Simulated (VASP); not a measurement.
# Au (Fd-3m) in VASP: a series of runs

The runs below take Au through single point, with PBE.

All numbers are computed with VASP 6.6.1; they aren't measurements. Logs are shortened: lines on timing, memory, paths and dates and some standing lists are left out, and cuts for length are marked.

## 1. The cell of the first run

Symmetry: Fd-3m, No. 227, cubic system. The conventional cell has a = 5.818 Å, b = 5.818 Å, c = 5.818 Å, α = 90.00°, β = 90.00°, γ = 90.00°. Within 3.3 Å of Au (site symmetry -43m) lie 4 Au at 2.52 Å.

This isn't the form of Au at room conditions, which is fcc.

## 2. Single point, PBE

INCAR

```
PREC = Accurate ; ENCUT = 500
EDIFF = 1E-6 ; ISMEAR = 0
SIGMA = 0.1 ; LREAL = False
LASPH = True ; NELM = 120
ALGO = Normal ; ISIF = 2
LWAVE = False ; LCHARG = False
GGA = PE ; NBANDS = 18
GGA_COMPAT = False
```

KPOINTS

```
regular mesh
0
Gamma
  14 14 14
```

POSCAR

```
Au
1.0
    0.0000000000      2.9089867687      2.9089867687
    2.9089867687      0.0000000000      2.9089867687
    2.9089867687      2.9089867687      0.0000000000
Au
2
Direct
    0.0000000000      0.0000000000      0.0000000000
    0.2500000000      0.2500000000      0.2500000000
```

Potentials or basis: VASP PAW PBE potentials, release 64 (Au).

The run is started by

```sh
$ cat potpaw_PBE.64/Au/POTCAR > POTCAR
$ mpirun -np 1 vasp_std > vasp.out
```

OUTCAR:

```text
PREC = Accurate
   ENCUT = 500
   EDIFF = 1E-6
   ISMEAR = 0
   LREAL = False
   LASPH = True
   NELM = 120
   ISIF = 2
   GGA = PE

 ion  position               nearest neighbor table
   1  0.000  0.000  0.000-   2 2.52   2 2.52   2 2.52   2 2.52
   2  0.250  0.250  0.250-   1 2.52   1 2.52   1 2.52   1 2.52

  LATTYP: Found a face centered cubic cell.
 ALAT       =     5.8179735374

  Lattice vectors:

 A1 = (   0.0000000000,   2.9089867687,   2.9089867687)
 A2 = (   2.9089867687,   0.0000000000,   2.9089867687)
 A3 = (   2.9089867687,   2.9089867687,   0.0000000000)

Analysis of symmetry for initial positions (statically):
=====================================================================
 Subroutine PRICEL returns:
 Original cell was already a primitive cell.

 Routine SETGRP: Setting up the symmetry group for a
 face centered cubic supercell.

 Subroutine GETGRP returns: Found 48 space group operations
 (whereof 24 operations were pure point group operations)
 out of a pool of 48 trial point group operations.

The static configuration has the point symmetry T_d .
 The point group associated with its full space group is O_h .

Analysis of symmetry for dynamics (positions and initial velocities):
=====================================================================
 Subroutine PRICEL returns:
 Original cell was already a primitive cell.

 Routine SETGRP: Setting up the symmetry group for a
 face centered cubic supercell.

 Subroutine GETGRP returns: Found 48 space group operations
 (whereof 24 operations were pure point group operations)
 out of a pool of 48 trial point group operations.

The dynamic configuration has the point symmetry T_d .
 The point group associated with its full space group is O_h .

 Subroutine INISYM returns: Found 48 space group operations
 (whereof 24 operations are pure point group operations),
 and found     1 'primitive' translations

----------------------------------------------------------------------------------------

                                     Primitive cell

  volume of cell :      49.2329

  direct lattice vectors                    reciprocal lattice vectors
     0.000000000  2.908986769  2.908986769    -0.171881153  0.171881153  0.171881153
     2.908986769  0.000000000  2.908986769     0.171881153 -0.171881153  0.171881153
     2.908986769  2.908986769  0.000000000     0.171881153  0.171881153 -0.171881153

  length of vectors
[... 81 lines left out ...]
   NELM   =    120;   NELMIN=  2; NELMDL= -5     # of ELM steps
   EDIFF  = 0.1E-05   stopping-criterion for ELM
   LREAL  =      F    real-space projection
   EDIFFG = 0.1E-04   stopping-criterion for IOM
   NSW    =      0    number of steps for IOM
   IBRION =     -1    ionic relax: 0-MD 1-quasi-New 2-CG
   NFREE  =      0    steps in history (QN), initial steepest desc. (CG)
   ISIF   =      2    stress and relaxation
   ISYM   =      2    0-nonsym 1-usesym 2-fastsym
   POTIM  = 0.5000    time-step for ionic-motion
   TEBEG  =    0.0;   TEEND  =   0.0 temperature during run
   PSTRESS=    0.0 pullay stress
   NELECT =      22.0000    total number of electrons
   NUPDOWN=      -1.0000    fix difference up-down
   EMIN   =  10.00;   EMAX   =-10.00  energy-range for DOS
   EFERMI =   0.00;   METHOD = LEGACY
   ISMEAR =     0;   SIGMA  =   0.10  broadening in eV -4-tet -1-fermi 0-gaus
   EFERMI_NEDOS =   21; number of points for ismear=-14 and -15
   IALGO  =     38    algorithm
   IMIX   =      4    mixing-type and parameters
     AMIX     =   0.40;   BMIX     =  1.00
     AMIX_MAG =   1.60;   BMIX_MAG =  1.00
  volume/ion in A,a.u.               =      24.62       166.12
  Fermi-wavevector in a.u.,A,eV,Ry     =   1.251595  2.365172 21.313407  1.566491
  Thomas-Fermi vector in A             =   2.385536
   LORBIT       =      0    0 simple, 1 ext, 2 COOP (PROOUT), +10 PAW based schemes
   GGA     = PE    functional components
   LHFCALC =     F    Hartree Fock is set to
   AEXX    =    0.0000 exact exchange contribution
   IVDW    =     0    specifies the selected vdW correction
   LEPSILON=     F    determine dielectric tensor
   LRPA    =     F    only Hartree local field effects (RPA)
 non-spin polarized calculation
 Gauss-broadening in eV      SIGMA  =   0.10
  energy-cutoff  :      500.00
  volume of cell :       49.23
 maximum number of plane-waves:      1268
 NGX is ok and might be reduce to    30

 number of electron      21.9999998 magnetization

 Free energy of the ion-electron system (eV)
  ---------------------------------------------------
  ext. energy  EPLUGINS =         0.00000000
  ---------------------------------------------------
  free energy    TOTEN  =        -4.66462416 eV

  energy without entropy =       -4.65971476  energy(sigma->0) =       -4.66216946

 E-fermi :   4.5273     XC(G=0): -10.2157

 val. band max:        4.5253366005   @ k =  -0.3571   0.4286   0.1429
 cond. band min:       4.5771721292   @ k =  -0.2857   0.4286   0.2143
 fundamental gap:      0.0518355287
 Fermi energy:         4.5272539069

 k-point     1 :       0.0000    0.0000    0.0000
  band No.  band energies     occupation
      1      -2.4891      2.00000
      2      -0.3838      2.00000
      3      -0.3838      2.00000
      4      -0.3198      2.00000
      5      -0.3198      2.00000
      6      -0.3198      2.00000
[... 481 lines left out ...]
      5      -0.0117      2.00000
      6       0.3606      2.00000
[... 10 lines left out ...]
     17      17.7248      0.00000
     18      18.2650      0.00000

 [... further k-points ...]

------------------------ aborting loop because EDIFF is reached ----------------------------------------

  FORCE on cell =-STRESS in cart. coord.  units (eV):
  Direction    XX          YY          ZZ          XY          YZ          ZX
  --------------------------------------------------------------------------------------
  -------------------------------------------------------------------------------------
  Total        4.5456356      4.5456356      4.5456356      0.0000000     -0.0000000      0.0000000
  in kB      147.9278562    147.9278562    147.9278562      0.0000000     -0.0000000      0.0000000
  external PRESSURE =     147.9278562 kB  Pullay stress =       0.0000000 kB

 VOLUME and BASIS-vectors are now :
 -----------------------------------------------------------------------------
  energy-cutoff  :      500.00
  volume of cell :       49.23
      direct lattice vectors                 reciprocal lattice vectors
     0.000000000  2.908986769  2.908986769    -0.171881153  0.171881153  0.171881153
     2.908986769  0.000000000  2.908986769     0.171881153 -0.171881153  0.171881153
     2.908986769  2.908986769  0.000000000     0.171881153  0.171881153 -0.171881153

 POSITION                                       TOTAL-FORCE (eV/Angst)
 -----------------------------------------------------------------------------------
      0.00000      0.00000      0.00000         0.000000      0.000000      0.000000
      1.45449      1.45449      1.45449        -0.000000     -0.000000     -0.000000
 -----------------------------------------------------------------------------------
    total drift:                                0.000000     -0.000000      0.000000

  FREE ENERGIE OF THE ION-ELECTRON SYSTEM (eV)
  ---------------------------------------------------
  free  energy   TOTEN  =        -4.6646241597 eV

  energy  without entropy=       -4.6597147641  energy(sigma->0) =       -4.66216946
```

stdout:

```text
POSCAR found type information on POSCAR Au
 POSCAR found :  1 types and       2 ions
 scaLAPACK will be used
 LDA part: xc-table for (Slater+PW92), standard interpolation
 POSCAR, INCAR and KPOINTS ok, starting setup
 FFT: planning ... GRIDC
 FFT: planning ... GRID_SOFT
 FFT: planning ... GRID
 WAVECAR not read
 entering main loop
```

Run time: 1.7 min. Hardware: 1 thread of Intel Xeon (Emerald Rapids), shared host; peak memory 0.21 GiB.

Results:

| Property | Result |
| --- | --- |
| Free energy | -4.6646 eV |
| Pressure | 14.8 GPa |
| Band gap on the k mesh | zero (bands 11 and 12 overlap by 0.66 eV) |

Levels at points of the mesh, in eV from the Fermi level:
```csv
k point,band 8,band 9,band 10,band 11,band 12,band 13,band 14,band 15
"(0.00, 0.00, 0.00)",-2.61,-2.61,-1.24,-1.24,9.82,10.33,10.73,10.73
"(0.50, 0.00, 0.00)",-2.26,-1.45,-1.45,-1.37,-0.24,7.37,7.37,9.92
"(0.50, 0.50, 0.00)",-3.19,-1.24,-1.24,0.40,0.40,3.71,3.71,8.68
```

Caveat: the cell stands under pressure; spin-orbit coupling is left out, which moves the levels of the heavy elements.

## 3. Single point, PBE

This run uses another cell than the first one, of 22.45 Å³/atom.

INCAR

```
SYSTEM = Au
PREC = Accurate ; ENCUT = 500
EDIFF = 1E-6 ; ISMEAR = 0
SIGMA = 0.1 ; LREAL = .FALSE.
LASPH = .TRUE. ; NELM = 120
ALGO = Normal ; ISIF = 2
LWAVE = .FALSE. ; LCHARG = .FALSE.
GGA = PE ; NBANDS = 18
GGA_COMPAT = .FALSE.
```

KPOINTS

```
Automatic mesh
0
G
  14 14 14
  0 0 0
```

POSCAR

```
Au
1.0
    0.0000000000      2.8209536983      2.8209536983
    2.8209536983      0.0000000000      2.8209536983
    2.8209536983      2.8209536983      0.0000000000
Au
2
Direct
    0.0000000000      0.0000000000      0.0000000000
    0.2500000000      0.2500000000      0.2500000000
```

Potentials or basis: VASP PAW PBE potentials, release 64 (Au).

The run is started by

```sh
$ cat potpaw_PBE.64/Au/POTCAR > POTCAR
$ mpirun -np 1 vasp_std > vasp.out
```

It took 36 s on 1 thread of Intel Xeon 8481C, shared host; peak memory 0.21 GiB.

It converged, with:

- Free energy: -4.0776 eV
- Pressure: 29.7 GPa
- Band gap on the k mesh: zero (bands 11 and 12 overlap by 0.68 eV)

Levels at points of the mesh, in eV from the Fermi level:
| k point | band 8 | band 9 | band 10 | band 11 | band 12 | band 13 | band 14 | band 15 |
| --- | --- | --- | --- | --- | --- | --- | --- | --- |
| (0.00, 0.00, 0.00) | -2.89 | -2.89 | -1.25 | -1.25 | 10.41 | 10.57 | 11.46 | 11.46 |
| (0.50, 0.00, 0.00) | -2.46 | -1.80 | -1.53 | -1.53 | -0.20 | 7.75 | 7.75 | 9.90 |
| (0.50, 0.50, 0.00) | -3.55 | -1.28 | -1.28 | 0.45 | 0.45 | 3.64 | 3.64 | 9.08 |

Caveat: the cell stands under pressure; spin-orbit coupling is left out, which moves the levels of the heavy elements.

The gap in the log of VASP goes by the Fermi energy; the results here count the filled bands.